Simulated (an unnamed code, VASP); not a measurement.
# One calculation of Pt, two programs

```
CELL_PARAMETERS angstrom
0.00000 1.96976 1.96976
1.96976 0.00000 1.96976
1.96976 1.96976 0.00000
ATOMIC_POSITIONS crystal
Pt 0.00000 0.00000 0.00000
```

Alike in both runs: task single point; functional r2SCAN; k mesh 22 × 22 × 22; occupations fermi-dirac, width 0.05 eV; collinear spin.

|  | VASP | unnamed code |
| --- | --- | --- |
| version | VASP 6.6.1 | unnamed code |
| potentials or method | VASP PAW PBE potentials, release 64 (Pt) | plane waves (500 eV) with PAW, scalar-relativistic |
| plane-wave cutoff (eV) | 550 | 500 |
| valence electrons in the cell | 10 | 18 |

|  | VASP | unnamed code | unnamed code less VASP |
| --- | --- | --- | --- |
| pressure (GPa) | 0.9 | 0.2 | -0.72 |
| net moment per atom (μB) | 0.00 | 0.01 | +0.008 |

VASP's potentials were made for PBE, not for r2SCAN. VASP's potentials hold 10 valence electrons a cell and the unnamed code's 18, so a difference there can come from the potentials and not from the codes. The unnamed code's warnings: seeded moment not kept, stability check not made.

Neither program's run includes spin-orbit coupling.
